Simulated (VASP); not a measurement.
Write the native input for VASP 6.6.1 that does the following.

```
Task                   : single point
Functional             : LDA
Potentials or basis    : VASP PAW LDA potentials, release 64 (Ni, O)
Cutoff                 : 520 eV
k mesh                 : 16 × 16 × 16
Occupations            : fermi-dirac, width 0.03 eV
Spin                   : collinear spin, ferromagnetic start
Starting moments       : [1.5, 0.0] μB
Dipole correction      : no
Further INCAR settings : ALGO = Normal; EDIFF = 1e-06; NBANDS = 19
```

The structure of NiO (rocksalt type) lies in POSCAR:

```
NiO
1.0
    0.0000000000      2.1084809203      2.1084809203
    2.1084809203      0.0000000000      2.1084809203
    2.1084809203      2.1084809203      0.0000000000
Ni O
1 1
Direct
    0.0000000000      0.0000000000      0.0000000000
    0.5000000000      0.5000000000      0.5000000000
```

The input as run:

INCAR

```
PREC = Accurate
ENCUT = 520
EDIFF = 1E-6
ISMEAR = -1
SIGMA = 0.03
LREAL = False
LASPH = True
NELM = 150
ALGO = Normal
ISIF = 2
LWAVE = False
LCHARG = False
ISPIN = 2
MAGMOM = 1.5 0
LORBIT = 11
LMAXMIX = 4
GGA = CA
NBANDS = 19
```

KPOINTS

```
regular mesh
0
Gamma
  16 16 16
```

Potentials or basis: VASP PAW LDA potentials, release 64 (Ni, O).

Command:

```console
$ cat potpaw_LDA.64/Ni/POTCAR potpaw_LDA.64/O/POTCAR > POTCAR
$ mpirun -np 1 vasp_std > vasp.out
```

It gave:

```yaml
Pressure: -24.6 GPa
Net_moment: 0.14 μB per cell
Site_moments: Ni +0.12; O +0.02 μB
Valence_electrons_inside_the_program's_atomic_spheres: Ni 9.03; O 4.88
```

Caveat: the cell stands under tension.

It took 95 s on 1 thread of Intel(R) Xeon(R) Platinum 8375C CPU @ 2.90GHz (Ice Lake), on a shared host, peak memory 0.19 GiB.
